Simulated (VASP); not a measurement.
A run of VASP 6.6.1 is set up as follows.

File INCAR:

```
SYSTEM = Zn
PREC = Accurate
ENCUT = 400
EDIFF = 1E-8
ISMEAR = -1
SIGMA = 0.05
LREAL = .False.
LASPH = .True.
NELM = 120
ALGO = Normal
ISIF = 2
LWAVE = .False.
LCHARG = .False.
GGA = PE
LEFG = .True.
NBANDS = 19
GGA_COMPAT = .False.
```

KPOINTS

```
Automatic mesh
0
Gamma
  11 11 11
  0 0 0
```

Contents of POSCAR:

```
Zn
1.0
    0.0000000000      2.8595864212      2.8595864212
    2.8595864212      0.0000000000      2.8595864212
    2.8595864212      2.8595864212      0.0000000000
Zn
2
Direct
    0.0000000000      0.0000000000      0.0000000000
    0.2500000000      0.2500000000      0.2500000000
```

Potentials or basis: VASP PAW PBE potentials, release 64 (Zn).

Launch:

```console
$ cat potpaw_PBE.64/Zn/POTCAR > POTCAR
$ mpirun -np 1 vasp_std > vasp.out
```

(1) Predict the pressure.

(2) Predict the band gap on the k mesh.

Answers

(1) 1.4 GPa.

(2) zero (bands 12 and 13 overlap by 6.16 eV).

Time and hardware: the VASP run behind this (2 atoms in its input) took 37 s of wall time on one MPI rank of Intel Xeon 8481C. The host was shared with other jobs, which can slow a run.
